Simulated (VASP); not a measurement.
Input of a VASP 6.6.1 run:

Contents of INCAR:

```
SYSTEM = Ba
PREC = Accurate
ENCUT = 520
EDIFF = 1E-6
ISMEAR = -1
SIGMA = 0.1
LREAL = .False.
LASPH = .True.
NELM = 100
ALGO = Normal
ISIF = 2
LWAVE = .False.
LCHARG = .False.
GGA = B5
ALDAX = 1.0
AGGAX = 1.0
AGGAC = 1.0
ALDAC = 0.0
NBANDS = 11
```

The input KPOINTS:

```
regular mesh
0
Gamma
  14 14 14
  0 0 0
```

POSCAR

```
Ba
1.0
   -2.6496647425      2.6496647425      2.6496647425
    2.6496647425     -2.6496647425      2.6496647425
    2.6496647425      2.6496647425     -2.6496647425
Ba
1
Direct
    0.0000000000      0.0000000000      0.0000000000
```

Potentials or basis: VASP PAW PBE potentials, release 64 (Ba_sv).

Run with:

```bash
$ cat potpaw_PBE.64/Ba_sv/POTCAR > POTCAR
$ mpirun -np 1 vasp_std > vasp.out
```

(1) Predict the pressure.

(2) What does it give for the band gap on the k mesh?

## Answers

(1) -0.7 GPa.

(2) zero (bands 5 and 6 overlap by 0.70 eV).

Caveat: the PAW data sets were made with another functional, which shifts forces and pressure a little; spin-orbit coupling is left out, which moves the levels of the heavy elements.

Timing: the BLYP single point behind this needed 85 s of wall time on one MPI rank of virtual AMD Turin. The host was shared with other jobs.
